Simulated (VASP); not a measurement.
Runs of VASP 6.6.1 on Cu3SeI. The structure is that of space group Pm-3m (No. 221), or close to it. The cells are those of the table. 

```tsv
cell	gap on the mesh (eV)	pressure (GPa)
a = 5.940 Å, 5 atoms	none	-6.7
a = 5.589 Å, 5 atoms	none	(b)
a = 5.710 Å, 5 atoms	none	-7.5
a = 5.828 Å, 5 atoms	none	(a)
a = 5.466 Å, 5 atoms	none	-7.9
```

Alike in all rows: task single point; level PBEsol; potentials or basis VASP PAW PBE potentials, release 64 (Se, I, Cu); no spin polarisation; k mesh 4 × 4 × 4; cutoff (eV) 600; smearing gaussian 0.05 eV.

Question: Estimate the missing entries.

Answer: (a) -7.1; (b) -7.8.

Caveats: the cell stands under tension; semilocal functionals underestimate gaps, and a narrow one can read as zero; the PAW data sets were made with another functional, which shifts forces and pressure a little; spin-orbit coupling is left out, which moves the levels of the heavy elements.

A k mesh can miss the band edges, and the runs leave out spin-orbit coupling on I, Se.

A gap of «none» marks levels without a gap at the run's occupations.

Run times: 5 timed runs behind this (PBEsol single point; inputs of 5 atoms) took 92 s to 2.1 min of wall time each (median 99 s), on one MPI rank of Intel Xeon 8481C. Launch command: `mpirun -np 1 vasp_std > vasp.out`. The hosts were shared with other jobs.
